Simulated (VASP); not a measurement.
# BaTiO3 (Pm-3m) in VASP: further runs

The runs below take BaTiO3 through single point, with LDA.

All numbers are computed with VASP 6.6.1; they aren't measurements. Logs are shortened: lines on timing, memory, paths and dates and some standing lists are left out, and cuts for length are marked.

## 1. The cell of the first run

Symmetry: Pm-3m, No. 221, cubic system. Conventional cell: a = 3.935 Å, b = 3.935 Å, c = 3.935 Å, α = 90.00°, β = 90.00°, γ = 90.00°. Within 3.7 Å of Ba (site symmetry m-3m) lie 12 O at 2.78 Å and 8 Ti at 3.41 Å. Within 2.6 Å of O (site symmetry 4/mmm) lie 2 Ti at 1.97 Å. Ti (site symmetry m-3m) has 6 O at 1.97 Å within 2.6 Å.

## 2. Single point, LDA

Input file INCAR:

```
ALGO = Normal
EDIFF = 1E-6
ENCUT = 600
GGA_COMPAT = F
ISIF = 2
ISMEAR = 0
LASPH = T
LCHARG = F
LREAL = F
LWAVE = F
NBANDS = 28
NELM = 120
PREC = Accurate
SIGMA = 0.02
```

Input file KPOINTS:

```
k-points
0
Gamma
  8 8 8
```

Input file POSCAR:

```
BaTiO3
1.0
    3.9351221480      0.0000000000      0.0000000000
    0.0000000000      3.9351221480      0.0000000000
    0.0000000000      0.0000000000      3.9351221480
Ba O Ti
1 3 1
Direct
    0.0000000000      0.0000000000      0.0000000000
    0.5000000000      0.5000000000      0.0000000000
    0.0000000000      0.5000000000      0.5000000000
    0.5000000000      0.0000000000      0.5000000000
    0.5000000000      0.5000000000      0.5000000000
```

Potentials or basis: VASP PAW LDA potentials, release 64 (Ba_sv, O, Ti_sv).

Launch:

```bash
$ cat potpaw_LDA.64/Ba_sv/POTCAR potpaw_LDA.64/O/POTCAR potpaw_LDA.64/Ti_sv/POTCAR > POTCAR
$ mpirun -np 1 vasp_std > vasp.out
```

OUTCAR:

```text
EDIFF = 1E-6
   ENCUT = 600
   ISIF = 2
   ISMEAR = 0
   LASPH = T
   LREAL = F
   NELM = 120
   PREC = Accurate

 ion  position               nearest neighbor table
   1  0.000  0.000  0.000-   2 2.78   3 2.78   4 2.78   3 2.78   4 2.78   2 2.78   3 2.78   3 2.78
                             2 2.78   4 2.78   4 2.78   2 2.78   5 3.41   5 3.41   5 3.41   5 3.41
   2  0.500  0.500  0.000-   5 1.97   5 1.97   1 2.78   1 2.78   1 2.78   1 2.78
   3  0.000  0.500  0.500-   5 1.97   5 1.97   1 2.78   1 2.78   1 2.78   1 2.78
   4  0.500  0.000  0.500-   5 1.97   5 1.97   1 2.78   1 2.78   1 2.78   1 2.78
   5  0.500  0.500  0.500-   2 1.97   3 1.97   4 1.97   2 1.97   4 1.97   3 1.97   1 3.41   1 3.41
                             1 3.41   1 3.41   1 3.41   1 3.41   1 3.41   1 3.41

  LATTYP: Found a simple cubic cell.
 ALAT       =     3.9351221480

  Lattice vectors:

 A1 = (   3.9351221480,   0.0000000000,   0.0000000000)
 A2 = (   0.0000000000,   3.9351221480,   0.0000000000)
 A3 = (   0.0000000000,   0.0000000000,   3.9351221480)

Analysis of symmetry for initial positions (statically):
=====================================================================
 Subroutine PRICEL returns:
 Original cell was already a primitive cell.

 Routine SETGRP: Setting up the symmetry group for a
 simple cubic supercell.

 Subroutine GETGRP returns: Found 48 space group operations
 (whereof 48 operations were pure point group operations)
 out of a pool of 48 trial point group operations.

The static configuration has the point symmetry O_h .

Analysis of symmetry for dynamics (positions and initial velocities):
=====================================================================
 Subroutine PRICEL returns:
 Original cell was already a primitive cell.

 Routine SETGRP: Setting up the symmetry group for a
 simple cubic supercell.

 Subroutine GETGRP returns: Found 48 space group operations
 (whereof 48 operations were pure point group operations)
 out of a pool of 48 trial point group operations.

The dynamic configuration has the point symmetry O_h .

 Subroutine INISYM returns: Found 48 space group operations
 (whereof 48 operations are pure point group operations),
 and found     1 'primitive' translations

----------------------------------------------------------------------------------------

                                     Primitive cell

  volume of cell :      60.9361

  direct lattice vectors                    reciprocal lattice vectors
     3.935122148  0.000000000  0.000000000     0.254121718  0.000000000  0.000000000
     0.000000000  3.935122148  0.000000000     0.000000000  0.254121718  0.000000000
     0.000000000  0.000000000  3.935122148     0.000000000  0.000000000  0.254121718

  length of vectors
     3.935122148  3.935122148  3.935122148     0.254121718  0.254121718  0.254121718

  position of ions in fractional coordinates (direct lattice)
     0.000000000  0.000000000  0.000000000
     0.500000000  0.500000000  0.000000000
     0.000000000  0.500000000  0.500000000
     0.500000000  0.000000000  0.500000000
     0.500000000  0.500000000  0.500000000

  ion indices of the primitive-cell ions
   primitive index   ion index
                 1           1
                 2           2
                 3           3
                 4           4
                 5           5

----------------------------------------------------------------------------------------

 KPOINTS: k-points

Automatic generation of k-mesh.
 Grid dimensions read from file:
 generate k-points for:    8    8    8

 Generating k-lattice:

  Cartesian coordinates                     Fractional coordinates (reciprocal lattice)
     0.031765215  0.000000000  0.000000000     0.125000000  0.000000000  0.000000000
     0.000000000  0.031765215  0.000000000     0.000000000  0.125000000  0.000000000
     0.000000000  0.000000000  0.031765215     0.000000000  0.000000000  0.125000000

  Length of vectors
     0.031765215  0.031765215  0.031765215

  Shift w.r.t. Gamma in fractional coordinates (k-lattice)
     0.000000000  0.000000000  0.000000000

 Subroutine IBZKPT returns following result:
 ===========================================

 Found     35 irreducible k-points:

 Following reciprocal coordinates:
            Coordinates               Weight
  0.000000  0.000000  0.000000      1.000000
  0.125000  0.000000  0.000000      6.000000
  0.250000  0.000000  0.000000      6.000000
  0.375000  0.000000  0.000000      6.000000
  0.500000  0.000000  0.000000      3.000000
  0.125000  0.125000  0.000000     12.000000
[... 16 lines left out ...]
  0.375000  0.375000  0.125000     24.000000
  0.500000  0.375000  0.125000     24.000000
 [... further k-points ...]
   k-points           NKPTS =     35   k-points in BZ     NKDIM =     35   number of bands    NBANDS=     28
   number of dos      NEDOS =    301   number of ions     NIONS =      5
   total plane-waves  NPLWV =  32768
   dimension x,y,z NGX =    32 NGY =   32 NGZ =   32
   dimension x,y,z NGXF=    64 NGYF=   64 NGZF=   64
   ions per type =               1   3   1
   NGX,Y,Z   is equivalent  to a cutoff of  13.52, 13.52, 13.52 a.u.
   NGXF,Y,Z  is equivalent  to a cutoff of  27.04, 27.04, 27.04 a.u.
 SYSTEM =  unknown system
   PREC   = accura    normal or accurate (medium, high low for compatibility)
   ISTART =      0    job   : 0-new  1-cont  2-samecut
   ICHARG =      2    charge: 1-file 2-atom 10-const
   ISPIN  =      1    spin polarized calculation?
   LNONCOLLINEAR =      F non collinear calculations
   LSORBIT =      F    spin-orbit coupling
   LASPH  =      T    aspherical Exc in radial PAW
   ENCUT  =  600.0 eV  44.10 Ry    6.64 a.u.   7.86  7.86  7.86*2*pi/ulx,y,z
   NELM   =    120;   NELMIN=  2; NELMDL= -5     # of ELM steps
   EDIFF  = 0.1E-05   stopping-criterion for ELM
   LREAL  =      F    real-space projection
   EDIFFG = 0.1E-04   stopping-criterion for IOM
   NSW    =      0    number of steps for IOM
   IBRION =     -1    ionic relax: 0-MD 1-quasi-New 2-CG
   NFREE  =      0    steps in history (QN), initial steepest desc. (CG)
   ISIF   =      2    stress and relaxation
   ISYM   =      2    0-nonsym 1-usesym 2-fastsym
   POTIM  = 0.5000    time-step for ionic-motion
   TEBEG  =    0.0;   TEEND  =   0.0 temperature during run
   PSTRESS=    0.0 pullay stress
   NELECT =      40.0000    total number of electrons
   NUPDOWN=      -1.0000    fix difference up-down
   EMIN   =  10.00;   EMAX   =-10.00  energy-range for DOS
   EFERMI =   0.00;   METHOD = LEGACY
   ISMEAR =     0;   SIGMA  =   0.02  broadening in eV -4-tet -1-fermi 0-gaus
   EFERMI_NEDOS =   21; number of points for ismear=-14 and -15
   IALGO  =     38    algorithm
   IMIX   =      4    mixing-type and parameters
     AMIX     =   0.40;   BMIX     =  1.00
     AMIX_MAG =   1.60;   BMIX_MAG =  1.00
  volume/ion in A,a.u.               =      12.19        82.24
  Fermi-wavevector in a.u.,A,eV,Ry     =   1.422776  2.688657 27.542169  2.024292
  Thomas-Fermi vector in A             =   2.543444
   LORBIT       =      0    0 simple, 1 ext, 2 COOP (PROOUT), +10 PAW based schemes
   GGA     = CA    functional components
   LHFCALC =     F    Hartree Fock is set to
   AEXX    =    0.0000 exact exchange contribution
   IVDW    =     0    specifies the selected vdW correction
   LEPSILON=     F    determine dielectric tensor
   LRPA    =     F    only Hartree local field effects (RPA)
 non-spin polarized calculation
 Gauss-broadening in eV      SIGMA  =   0.02
  energy-cutoff  :      600.00
  volume of cell :       60.94
 maximum number of plane-waves:      2048
 NGX is ok and might be reduce to    32
   NGX = 15   NGY = 15   NGZ = 15

 number of electron      39.9999974 magnetization

 Free energy of the ion-electron system (eV)
  ---------------------------------------------------
  ext. energy  EPLUGINS =         0.00000000
  ---------------------------------------------------
  free energy    TOTEN  =       -44.15684169 eV

  energy without entropy =      -44.15684169  energy(sigma->0) =      -44.15684169

 E-fermi :   4.0114     XC(G=0): -11.9997

 val. band max:        3.9311046857   @ k =   0.5000   0.5000   0.5000
 cond. band min:       5.6820338714   @ k =   0.0000   0.0000   0.0000
 fundamental gap:      1.7509291857
 Fermi energy:         4.0113818710

 k-point     1 :       0.0000    0.0000    0.0000
  band No.  band energies     occupation
      1     -51.7400      2.00000
      2     -28.3864      2.00000
      3     -28.3864      2.00000
      4     -28.3864      2.00000
      5     -20.6248      2.00000
      6     -12.7606      2.00000
[... 20 lines left out ...]
     27       8.8878      0.00000
     28      11.7144      0.00000

 k-point     2 :       0.1250    0.0000    0.0000
  band No.  band energies     occupation
      1     -51.7398      2.00000
      2     -28.3967      2.00000
      3     -28.3859      2.00000
      4     -28.3859      2.00000
      5     -20.6016      2.00000
      6     -12.7816      2.00000
[... 20 lines left out ...]
     27       9.2256      0.00000
     28      12.1012      0.00000

 k-point     3 :       0.2500    0.0000    0.0000
  band No.  band energies     occupation
      1     -51.7392      2.00000
      2     -28.4215      2.00000
      3     -28.3849      2.00000
      4     -28.3849      2.00000
      5     -20.5446      2.00000
      6     -12.8956      2.00000
[... 20 lines left out ...]
     27      10.1148      0.00000
     28      12.5086      0.00000

 k-point     4 :       0.3750    0.0000    0.0000
  band No.  band energies     occupation
      1     -51.7387      2.00000
      2     -28.4461      2.00000
      3     -28.3839      2.00000
      4     -28.3839      2.00000
      5     -20.4860      2.00000
      6     -13.0546      2.00000
[... 578 lines left out ...]
     27      12.5189      0.00000
     28      12.7433      0.00000

 k-point    23 :       0.3750    0.3750    0.1250
  band No.  band energies     occupation
      1     -51.7373      2.00000
      2     -28.4417      2.00000
      3     -28.4410      2.00000
      4     -28.3914      2.00000
      5     -20.3803      2.00000
      6     -12.5346      2.00000
[... 20 lines left out ...]
     27      12.4616      0.00000
     28      13.1104      0.00000

 k-point    24 :       0.5000    0.3750    0.1250
  band No.  band energies     occupation
      1     -51.7371      2.00000
      2     -28.4512      2.00000
      3     -28.4407      2.00000
      4     -28.3910      2.00000
      5     -20.3644      2.00000
      6     -12.4735      2.00000
[... 20 lines left out ...]
     27      12.3255      0.00000
     28      13.2517      0.00000

 [... further k-points ...]

------------------------ aborting loop because EDIFF is reached ----------------------------------------

  FORCE on cell =-STRESS in cart. coord.  units (eV):
  Direction    XX          YY          ZZ          XY          YZ          ZX
  --------------------------------------------------------------------------------------
  -------------------------------------------------------------------------------------
  Total        0.8606816      0.8606816      0.8606816      0.0000000     -0.0000000     -0.0000000
  in kB       22.6296806     22.6296806     22.6296806      0.0000000     -0.0000000     -0.0000000
  external PRESSURE =      22.6296806 kB  Pullay stress =       0.0000000 kB

 VOLUME and BASIS-vectors are now :
 -----------------------------------------------------------------------------
  energy-cutoff  :      600.00
  volume of cell :       60.94
      direct lattice vectors                 reciprocal lattice vectors
     3.935122148  0.000000000  0.000000000     0.254121718  0.000000000  0.000000000
     0.000000000  3.935122148  0.000000000     0.000000000  0.254121718  0.000000000
     0.000000000  0.000000000  3.935122148     0.000000000  0.000000000  0.254121718

 POSITION                                       TOTAL-FORCE (eV/Angst)
 -----------------------------------------------------------------------------------
      0.00000      0.00000      0.00000         0.000000      0.000000      0.000000
      1.96756      1.96756      0.00000         0.000000      0.000000      0.000000
      0.00000      1.96756      1.96756         0.000000      0.000000      0.000000
      1.96756      0.00000      1.96756         0.000000      0.000000      0.000000
      1.96756      1.96756      1.96756         0.000000      0.000000      0.000000
 -----------------------------------------------------------------------------------
    total drift:                                0.000000     -0.000000     -0.000000

  FREE ENERGIE OF THE ION-ELECTRON SYSTEM (eV)
  ---------------------------------------------------
  free  energy   TOTEN  =       -44.1568416940 eV

  energy  without entropy=      -44.1568416940  energy(sigma->0) =      -44.15684169
```

It took 27 s on 1 thread of Intel Xeon (Emerald Rapids), shared host; peak memory 0.21 GiB.

Results:

```yaml
Free_energy: -44.1568 eV
Pressure: 2.3 GPa
Band_gap_on_the_k_mesh: 1.75 eV (least direct gap 1.84 eV)
```

Levels at points of the mesh, in eV from the valence-band top:
```tsv
k point	band 18	band 19	band 20	band 21	band 22	band 23
(0.00, 0.00, 0.00)	-0.09	-0.09	-0.09	1.75	1.75	1.75
(0.50, 0.00, 0.00)	-1.92	-0.72	-0.72	1.94	3.72	3.72
(0.50, 0.50, 0.00)	-0.83	-0.83	-0.10	3.73	3.73	4.16
(0.50, 0.50, 0.50)	0.00	0.00	0.00	4.47	4.47	4.47
```

Caveat: spin-orbit coupling is left out, which moves the levels of the heavy elements.

## 3. Single point, LDA

Input file INCAR:

```
ALGO = Normal ; EDIFF = 1E-6
ENCUT = 600 ; GGA_COMPAT = F
ISIF = 2 ; ISMEAR = 0
LASPH = T ; LCHARG = F
LREAL = F ; LWAVE = F
NBANDS = 28 ; NELM = 120
PREC = Accurate ; SIGMA = 0.1
```

Input file KPOINTS:

```
k-points
0
Gamma
  4 4 4
```

POSCAR is that of step 2.

Potentials or basis: VASP PAW LDA potentials, release 64 (Ba_sv, O, Ti_sv).

Launch:

```bash
$ cat potpaw_LDA.64/Ba_sv/POTCAR potpaw_LDA.64/O/POTCAR potpaw_LDA.64/Ti_sv/POTCAR > POTCAR
$ mpirun -np 1 vasp_std > vasp.out
```

OUTCAR:

```text
EDIFF = 1E-6
   ENCUT = 600
   ISIF = 2
   ISMEAR = 0
   LASPH = T
   LREAL = F
   NELM = 120
   PREC = Accurate

 ion  position               nearest neighbor table
   1  0.000  0.000  0.000-   2 2.78   3 2.78   4 2.78   3 2.78   4 2.78   2 2.78   3 2.78   3 2.78
                             2 2.78   4 2.78   4 2.78   2 2.78   5 3.41   5 3.41   5 3.41   5 3.41
   2  0.500  0.500  0.000-   5 1.97   5 1.97   1 2.78   1 2.78   1 2.78   1 2.78
   3  0.000  0.500  0.500-   5 1.97   5 1.97   1 2.78   1 2.78   1 2.78   1 2.78
[... 501 lines left out ...]
  -------------------------------------------------------------------------------------
  Total        0.8870980      0.8870980      0.8870980     -0.0000000     -0.0000000      0.0000000
  in kB       23.3242406     23.3242406     23.3242406     -0.0000000     -0.0000000      0.0000000
  external PRESSURE =      23.3242406 kB  Pullay stress =       0.0000000 kB

 VOLUME and BASIS-vectors are now :
 -----------------------------------------------------------------------------
  energy-cutoff  :      600.00
  volume of cell :       60.94
      direct lattice vectors                 reciprocal lattice vectors
     3.935122148  0.000000000  0.000000000     0.254121718  0.000000000  0.000000000
     0.000000000  3.935122148  0.000000000     0.000000000  0.254121718  0.000000000
     0.000000000  0.000000000  3.935122148     0.000000000  0.000000000  0.254121718

 POSITION                                       TOTAL-FORCE (eV/Angst)
 -----------------------------------------------------------------------------------
      0.00000      0.00000      0.00000         0.000000      0.000000      0.000000
      1.96756      1.96756      0.00000         0.000000      0.000000      0.000000
      0.00000      1.96756      1.96756         0.000000      0.000000      0.000000
      1.96756      0.00000      1.96756         0.000000      0.000000      0.000000
      1.96756      1.96756      1.96756         0.000000      0.000000      0.000000
 -----------------------------------------------------------------------------------
    total drift:                                0.000000     -0.000000     -0.000000

  FREE ENERGIE OF THE ION-ELECTRON SYSTEM (eV)
  ---------------------------------------------------
  free  energy   TOTEN  =       -44.1383570929 eV

  energy  without entropy=      -44.1383570929  energy(sigma->0) =      -44.13835709
```

OSZICAR:

```text
N       E                     dE             d eps       ncg     rms          rms(c)
DAV:   1     0.463698268274E+03    0.46370E+03   -0.22942E+04   560   0.174E+03
DAV:   2    -0.323423484601E+01   -0.46693E+03   -0.44166E+03   628   0.466E+02
DAV:   3    -0.522715792824E+02   -0.49037E+02   -0.48512E+02   812   0.143E+02
DAV:   4    -0.545840326655E+02   -0.23125E+01   -0.23055E+01   772   0.269E+01
DAV:   5    -0.546681122980E+02   -0.84080E-01   -0.84054E-01   780   0.403E+00    0.237E+01
DAV:   6    -0.444598460618E+02    0.10208E+02   -0.55872E+01   752   0.670E+01    0.101E+01
DAV:   7    -0.442798620160E+02    0.17998E+00   -0.81638E+00   720   0.210E+01    0.681E+00
DAV:   8    -0.441563238913E+02    0.12354E+00   -0.11299E+00   692   0.967E+00    0.236E+00
DAV:   9    -0.441537161254E+02    0.26078E-02   -0.18526E-01   676   0.304E+00    0.106E+00
DAV:  10    -0.441406567511E+02    0.13059E-01   -0.74430E-02   684   0.236E+00    0.458E-01
DAV:  11    -0.441385812230E+02    0.20755E-02   -0.13692E-02   808   0.906E-01    0.112E-01
DAV:  12    -0.441385584846E+02    0.22738E-04   -0.37930E-03   704   0.583E-01    0.146E-01
DAV:  13    -0.441383591394E+02    0.19935E-03   -0.63803E-04   716   0.231E-01    0.196E-02
DAV:  14    -0.441383654844E+02   -0.63450E-05   -0.76000E-05   656   0.822E-02    0.311E-02
DAV:  15    -0.441383595252E+02    0.59592E-05   -0.10058E-05   708   0.286E-02    0.114E-02
DAV:  16    -0.441383570612E+02    0.24640E-05   -0.64203E-06   692   0.239E-02    0.233E-03
DAV:  17    -0.441383570929E+02   -0.31669E-07   -0.42719E-07   340   0.529E-03
   1 F= -.44138357E+02 E0= -.44138357E+02  d E =-.245472E-14
```

stdout:

```text
POSCAR found type information on POSCAR BaO Ti
 POSCAR found :  3 types and       5 ions
 scaLAPACK will be used
 LDA part: xc-table for (Slater(with rela. corr.)+CA(PZ))
 , standard interpolation
 POSCAR, INCAR and KPOINTS ok, starting setup
 FFT: planning ... GRIDC
 FFT: planning ... GRID_SOFT
 FFT: planning ... GRID
 WAVECAR not read
 entering main loop
```

Wall time 15 s (1 thread of Intel Xeon 8481C, shared host); peak memory 0.17 GiB.

What came out:

| Item | Value |
| --- | --- |
| Free energy | -44.1384 eV |
| Pressure | 2.3 GPa |
| Band gap on the k mesh | 1.73 eV (least direct gap 1.82 eV) |

Caveat: spin-orbit coupling is left out, which moves the levels of the heavy elements. A k mesh can miss the band edges.

## 4. Single point, LDA

Input file INCAR:

```
ALGO = Normal
EDIFF = 1E-6
ENCUT = 600
GGA = CA
GGA_COMPAT = F
ISIF = 2
ISMEAR = 0
LASPH = T
LCHARG = F
LREAL = F
LWAVE = F
NBANDS = 28
NELM = 120
PREC = Accurate
SIGMA = 0.02
```

Input file KPOINTS:

```
k-points
0
Gamma
  8 8 8
```

POSCAR is that of step 3.

Launch:

```bash
$ cat potpaw_LDA.64/Ba_sv/POTCAR potpaw_LDA.64/O/POTCAR potpaw_LDA.64/Ti_sv/POTCAR > POTCAR
$ mpirun -np 1 vasp_std > vasp.out
```

It took 76 s on 1 thread of Intel Xeon 8481C, shared host; peak memory 0.21 GiB.

Results (log left out):

```
Free energy            : -44.1568 eV
Pressure               : 2.3 GPa
Band gap on the k mesh : 1.75 eV (least direct gap 1.84 eV)
```

Levels at points of the mesh, in eV from the valence-band top:
```csv
k point,band 16,band 17,band 18,band 19,band 20,band 21,band 22,band 23,band 24,band 25
"(0.00, 0.00, 0.00)",-1.20,-1.20,-0.09,-0.09,-0.09,1.75,1.75,1.75,4.29,4.29
"(0.50, 0.00, 0.00)",-2.05,-1.92,-1.92,-0.72,-0.72,1.94,3.72,3.72,4.32,6.46
"(0.50, 0.50, 0.00)",-2.94,-1.71,-0.83,-0.83,-0.10,3.73,3.73,4.16,5.23,8.09
"(0.50, 0.50, 0.50)",-2.38,-2.38,0.00,0.00,0.00,4.47,4.47,4.47,6.89,6.89
```

Caveat: spin-orbit coupling is left out, which moves the levels of the heavy elements. A k mesh can miss the band edges.
